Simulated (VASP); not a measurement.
# BeAl95N95 (a cell with a defect) in VASP: relaxation of the atoms with PBE

Aim: the relaxation of the atoms of BeAl95N95 (a cell with a defect) with PBE.

Everything below comes from runs of VASP 6.6.1. Logs are shortened: lines on timing, memory, paths and dates and some standing lists are left out, and cuts for length are marked.

### 1 The cell of the first run

The cell holds a defect, 191 atoms: a = 12.519 Å, b = 12.519 Å, c = 15.052 Å, α = 90.00°, β = 90.00°, γ = 120.00°.

### 2 Relaxation of the atoms, PBE

The input, INCAR:

```
PREC = Accurate ; ENCUT = 520
EDIFF = 1E-6 ; ISMEAR = 0
SIGMA = 0.01 ; LREAL = Auto
LASPH = T ; NELM = 60
ALGO = Normal ; ISIF = 2
LWAVE = F ; LCHARG = F
GGA = PE ; IBRION = 2
NSW = 100 ; EDIFFG = -0.03
NELECT = 760.0 ; NCORE = 2
```

The input, KPOINTS:

```
Automatic mesh
0
Gamma
  1 1 1
```

The input, POSCAR:

```
BeAl95N95
1.0
   12.5190278300      0.0000001200      0.0000000000
   -6.2595140100     10.8417960700      0.0000000000
    0.0000000000      0.0000000000     15.0522098900
Al N Be
95 95 1
Direct
    0.1666666700      0.0833333300      0.1664117900
    0.0833333300      0.1666666700      0.3330784600
    0.1666666700      0.0833333300      0.4997451200
    0.0833333300      0.1666666700      0.6664117900
    0.1666666700      0.0833333300      0.8330784600
    0.0833333300      0.1666666700      0.9997451200
[... 183 lines left out ...]
    0.8333333300      0.9166666700      0.7935882100
    0.6666666700      0.5833333300      0.4997451200
```

Potentials or basis: VASP PAW PBE potentials, release 64 (Al, N, Be).

Launch:

```
cat potpaw_PBE.64/Al/POTCAR potpaw_PBE.64/N/POTCAR potpaw_PBE.64/Be/POTCAR > POTCAR
mpirun -np 8 vasp_gam > vasp.out
```

OUTCAR:

```text
PREC = Accurate
   ENCUT = 520
   EDIFF = 1E-6
   ISMEAR = 0
   LREAL = Auto
   LASPH = T
   NELM = 60
   ISIF = 2
   GGA = PE
   IBRION = 2
   NSW = 100
   EDIFFG = -0.03
   NELECT = 760.0

 ion  position               nearest neighbor table
   1  0.167  0.083  0.166- 115 1.90 121 1.90  97 1.90  96 1.91  24 3.09  20 3.09  30 3.09  26 3.09
                             6 3.09   2 3.09   7 3.13  19 3.13  25 3.13  72 3.13  31 3.13  90 3.13
   2  0.083  0.167  0.333- 102 1.90 167 1.90  96 1.90  99 1.91   9 3.09  74 3.09   7 3.09  72 3.09
                             3 3.09   1 3.09   8 3.13  20 3.13  73 3.13  26 3.13  32 3.13  91 3.13
   3  0.167  0.083  0.500- 117 1.90 123 1.90  99 1.90  98 1.91  20 3.09  26 3.09  22 3.09  28 3.09
                             2 3.09   4 3.09  21 3.13   9 3.13  27 3.13  74 3.13  33 3.13  92 3.13
   4  0.083  0.167  0.666- 104 1.90 169 1.90  98 1.90 101 1.91   9 3.09  11 3.09  74 3.09  76 3.09
                             3 3.09   5 3.09  10 3.13  22 3.13  75 3.13  28 3.13  34 3.13  93 3.13
   5  0.167  0.083  0.833- 119 1.90 125 1.90 101 1.90 100 1.91  24 3.09  30 3.09  22 3.09  28 3.09
                             6 3.09   4 3.09  23 3.13  11 3.13  29 3.13  76 3.13  35 3.13  94 3.13
   6  0.083  0.167  1.000- 106 1.90 171 1.90 100 1.90  97 1.91  11 3.09  76 3.09   7 3.09  72 3.09
                             5 3.09   1 3.09  12 3.13  24 3.13  30 3.13  77 3.13  36 3.13  95 3.13
   7  0.167  0.333  0.166-  97 1.90 127 1.90 103 1.90 102 1.91   6 3.09   2 3.09  36 3.09  32 3.09
                            12 3.09   8 3.09   1 3.13  13 3.13  31 3.13  78 3.13  72 3.13  37 3.13
   8  0.083  0.417  0.333- 108 1.90 173 1.90 102 1.90 105 1.91  15 3.09  80 3.09  13 3.09  78 3.09
                             9 3.09   7 3.09  14 3.13   2 3.13  79 3.13  32 3.13  73 3.13  38 3.13
   9  0.167  0.333  0.500-  99 1.90 129 1.90 105 1.90 104 1.91   2 3.09  32 3.09   4 3.09  34 3.09
[... 266 lines left out ...]
 189  0.917  0.833  0.960-  89 1.90  24 1.90  95 1.90  94 1.91
 190  0.833  0.917  0.794-  76 1.90  70 1.90  94 1.90  93 1.91
 191  0.667  0.583  0.500- 182 1.90 158 1.90 157 1.91

  LATTYP: Found a hexagonal cell.
 ALAT       =    12.5190278300
 C/A-ratio  =     1.2023465475

  Lattice vectors:

 A1 = (  12.5190278300,   0.0000001200,   0.0000000000)
 A2 = (  -6.2595140100,  10.8417960700,   0.0000000000)
 A3 = (   0.0000000000,   0.0000000000,  15.0522098900)

Analysis of symmetry for initial positions (statically):
=====================================================================
 Subroutine PRICEL returns:
 Original cell was already a primitive cell.

 Routine SETGRP: Setting up the symmetry group for a
 hexagonal supercell.

 Subroutine GETGRP returns: Found  2 space group operations
 (whereof  1 operations were pure point group operations)
 out of a pool of 24 trial point group operations.

The static configuration has the point symmetry C_1 .
 The point group associated with its full space group is C_1h.

Analysis of symmetry for dynamics (positions and initial velocities):
=====================================================================
 Subroutine PRICEL returns:
 Original cell was already a primitive cell.

 Routine SETGRP: Setting up the symmetry group for a
 hexagonal supercell.

 Subroutine GETGRP returns: Found  2 space group operations
 (whereof  1 operations were pure point group operations)
 out of a pool of 24 trial point group operations.

The dynamic configuration has the point symmetry C_1 .
 The point group associated with its full space group is C_1h.

 Subroutine INISYM returns: Found  2 space group operations
 (whereof  1 operations are pure point group operations),
 and found     1 'primitive' translations

----------------------------------------------------------------------------------------

                                     Primitive cell

  volume of cell :    2043.0176

  direct lattice vectors                    reciprocal lattice vectors
    12.519027830  0.000000120  0.000000000     0.079878407  0.046117820  0.000000000
    -6.259514010 10.841796070  0.000000000    -0.000000001  0.092235640  0.000000000
     0.000000000  0.000000000 15.052209890     0.000000000  0.000000000  0.066435428

  length of vectors
    12.519027830 12.519027824 15.052209890     0.092235640  0.092235640  0.066435428

  position of ions in fractional coordinates (direct lattice)
     0.166666670  0.083333330  0.166411790
     0.083333330  0.166666670  0.333078460
     0.166666670  0.083333330  0.499745120
     0.083333330  0.166666670  0.666411790
     0.166666670  0.083333330  0.833078460
     0.083333330  0.166666670  0.999745120
[... 55 lines left out ...]
     0.583333330  0.666666670  0.333078460
     0.583333330  0.666666670  0.666411790
   k-points           NKPTS =      1   k-points in BZ     NKDIM =      1   number of bands    NBANDS=    476
   number of dos      NEDOS =    301   number of ions     NIONS =    191
   total plane-waves  NPLWV = ******
   dimension x,y,z NGX =    96 NGY =   96 NGZ =  112
   dimension x,y,z NGXF=   192 NGYF=  192 NGZF=  224
   ions per type =              95  95   1
   NGX,Y,Z   is equivalent  to a cutoff of  12.75, 12.75, 12.37 a.u.
   NGXF,Y,Z  is equivalent  to a cutoff of  25.50, 25.50, 24.74 a.u.
 SYSTEM =  unknown system
   PREC   = accura    normal or accurate (medium, high low for compatibility)
   ISTART =      0    job   : 0-new  1-cont  2-samecut
   ICHARG =      2    charge: 1-file 2-atom 10-const
   ISPIN  =      1    spin polarized calculation?
   LNONCOLLINEAR =      F non collinear calculations
   LSORBIT =      F    spin-orbit coupling
   LASPH  =      T    aspherical Exc in radial PAW
   ENCUT  =  520.0 eV  38.22 Ry    6.18 a.u.  23.28 23.28 27.99*2*pi/ulx,y,z
   NELM   =     60;   NELMIN=  2; NELMDL= -5     # of ELM steps
   EDIFF  = 0.1E-05   stopping-criterion for ELM
   LREAL  =      T    real-space projection
   EDIFFG = -.3E-01   stopping-criterion for IOM
   NSW    =    100    number of steps for IOM
   IBRION =      2    ionic relax: 0-MD 1-quasi-New 2-CG
   NFREE  =      1    steps in history (QN), initial steepest desc. (CG)
   ISIF   =      2    stress and relaxation
   ISYM   =      2    0-nonsym 1-usesym 2-fastsym
   POTIM  = 0.5000    time-step for ionic-motion
   TEBEG  =    0.0;   TEEND  =   0.0 temperature during run
   PSTRESS=    0.0 pullay stress
   NELECT =     760.0000    total number of electrons
   NUPDOWN=      -1.0000    fix difference up-down
   EMIN   =  10.00;   EMAX   =-10.00  energy-range for DOS
   EFERMI =   0.00;   METHOD = LEGACY
   ISMEAR =     0;   SIGMA  =   0.01  broadening in eV -4-tet -1-fermi 0-gaus
   EFERMI_NEDOS =   21; number of points for ismear=-14 and -15
   IALGO  =     38    algorithm
   IMIX   =      4    mixing-type and parameters
     AMIX     =   0.40;   BMIX     =  1.00
     AMIX_MAG =   1.60;   BMIX_MAG =  1.00
  volume/ion in A,a.u.               =      10.70        72.18
  Fermi-wavevector in a.u.,A,eV,Ry     =   1.177394  2.224953 18.861182  1.386258
  Thomas-Fermi vector in A             =   2.313742
   LORBIT       =      0    0 simple, 1 ext, 2 COOP (PROOUT), +10 PAW based schemes
   GGA     = PE    functional components
   LHFCALC =     F    Hartree Fock is set to
   AEXX    =    0.0000 exact exchange contribution
   IVDW    =     0    specifies the selected vdW correction
   LEPSILON=     F    determine dielectric tensor
   LRPA    =     F    only Hartree local field effects (RPA)
 conjugate gradient relaxation of ions
 non-spin polarized calculation
 Gauss-broadening in eV      SIGMA  =   0.01
  energy-cutoff  :      520.00
  volume of cell :     2043.02
 maximum number of plane-waves:     27553
 NGX is ok and might be reduce to    96

--------------------------------------- Ionic step        1  -------------------------------------------

 number of electron     759.9999938 magnetization

 Free energy of the ion-electron system (eV)
  ---------------------------------------------------
  ext. energy  EPLUGINS =         0.00000000
  ---------------------------------------------------
  free energy    TOTEN  =     -1426.14530189 eV

  energy without entropy =    -1426.13968997  energy(sigma->0) =    -1426.14249593

------------------------ aborting loop because EDIFF is reached ----------------------------------------

  FORCE on cell =-STRESS in cart. coord.  units (eV):
  Direction    XX          YY          ZZ          XY          YZ          ZX
  --------------------------------------------------------------------------------------
  -------------------------------------------------------------------------------------
  Total      -24.6560540    -22.8116694    -35.5666454     -0.0000000      0.8738061     -0.0000000
  in kB      -19.3357956    -17.8893905    -27.8921107     -0.0000000      0.6852571     -0.0000000
  external PRESSURE =     -21.7057656 kB  Pullay stress =       0.0000000 kB
[... 656 lines left out ...]
  FREE ENERGIE OF THE ION-ELECTRON SYSTEM (eV)
  ---------------------------------------------------
  free  energy   TOTEN  =     -1427.0970702619 eV

  energy  without entropy=    -1427.0909288322  energy(sigma->0) =    -1427.09399955

[... ionic steps 4 to 22 ...]

--------------------------------------- Ionic step       23  -------------------------------------------

 number of electron     759.9999955 magnetization

------------------------ aborting loop because EDIFF is reached ----------------------------------------
[... 445 lines left out ...]
--------------------------------------- Ionic step       25  -------------------------------------------

 number of electron     759.9999955 magnetization

 Free energy of the ion-electron system (eV)
  ---------------------------------------------------
  ext. energy  EPLUGINS =         0.00000000
  ---------------------------------------------------
  free energy    TOTEN  =     -1429.14955873 eV

  energy without entropy =    -1429.14955873  energy(sigma->0) =    -1429.14955873

 E-fermi :   5.9818     XC(G=0): -10.7638

 val. band max:        5.9297334312   @ k =   0.0000   0.0000   0.0000
 cond. band min:       8.1175437308   @ k =   0.0000   0.0000   0.0000
 fundamental gap:      2.1878102997
 Fermi energy:         5.9818055311

 k-point     1 :       0.0000    0.0000    0.0000
  band No.  band energies     occupation
      1      -9.1962      2.00000
      2      -8.8534      2.00000
      3      -8.7470      2.00000
      4      -8.6178      2.00000
      5      -8.5384      2.00000
      6      -8.4723      2.00000
[... 384 lines left out ...]
    391      11.0467      0.00000
    392      11.1763      0.00000
 [bands above 392 left out]

------------------------ aborting loop because EDIFF is reached ----------------------------------------

  FORCE on cell =-STRESS in cart. coord.  units (eV):
  Direction    XX          YY          ZZ          XY          YZ          ZX
  --------------------------------------------------------------------------------------
  -------------------------------------------------------------------------------------
  Total      -16.8825020    -13.6506849    -26.6512350     -0.0000000      1.2794052     -0.0000000
  in kB      -13.2396129    -10.7051540    -20.9004586     -0.0000000      1.0033365     -0.0000000
  external PRESSURE =     -14.9484085 kB  Pullay stress =       0.0000000 kB
[... 206 lines left out ...]
  FREE ENERGIE OF THE ION-ELECTRON SYSTEM (eV)
  ---------------------------------------------------
  free  energy   TOTEN  =     -1429.1495587252 eV

  energy  without entropy=    -1429.1495587252  energy(sigma->0) =    -1429.14955873

 reached required accuracy - stopping structural energy minimisation
```

Run time: 87 min. Hardware: 8 MPI ranks of Intel Xeon Platinum 8375C at 2.90GHz (Ice Lake), shared host; peak memory 0.48 GiB.

What came out:

* Free energy: -1429.1496 eV
* Energy gained by relaxing: 15.7 meV/atom
* Ionic steps: 25
* Largest force after relaxing: 0.021 eV/Å

The path:
| step | energy change (eV) | largest force (eV/Å) | pressure (GPa) |
| --- | --- | --- | --- |
| 1 | 0.0000 | 2.5287 | -2.17 |
| 2 | -0.6987 | 2.2956 | -2.16 |
| 3 | -0.9518 | 1.7501 | -2.08 |
| 4 | -1.3704 | 2.0645 | -1.99 |
| 5 | -1.4616 | 2.6855 | -1.72 |
| 6 | -1.6923 | 1.5752 | -1.86 |
| 7 | -2.0910 | 1.2832 | -1.81 |
| 8 | -2.4060 | 0.8619 | -1.67 |
| 9 | -2.6755 | 0.6148 | -1.60 |
| 10 | -2.7298 | 0.6594 | -1.53 |
| 11 | -2.8632 | 0.4293 | -1.52 |
| 12 | -2.8818 | 0.5071 | -1.50 |
| 13 | -2.9305 | 0.3372 | -1.50 |
| 14 | -2.9358 | 0.4286 | -1.50 |
| 15 | -2.9657 | 0.2708 | -1.49 |
| 16 | -2.9701 | 0.2688 | -1.49 |
| 17 | -2.9864 | 0.1630 | -1.49 |
| 18 | -2.9872 | 0.1397 | -1.49 |
| 19 | -2.9971 | 0.0820 | -1.49 |
| 20 | -2.9976 | 0.0777 | -1.49 |
| 21 | -3.0018 | 0.0433 | -1.49 |
| 22 | -3.0019 | 0.0465 | -1.49 |
| 23 | -3.0036 | 0.0322 | -1.49 |
| 24 | -3.0036 | 0.0337 | -1.49 |
| 25 | -3.0043 | 0.0209 | -1.49 |

Caveat: the k points lie up to 0.58 Å⁻¹ apart; the cell carries a net charge on a neutralising background, which shifts energy and pressure; the cell is charged against a uniform background, so pressure and absolute levels hang on convention.
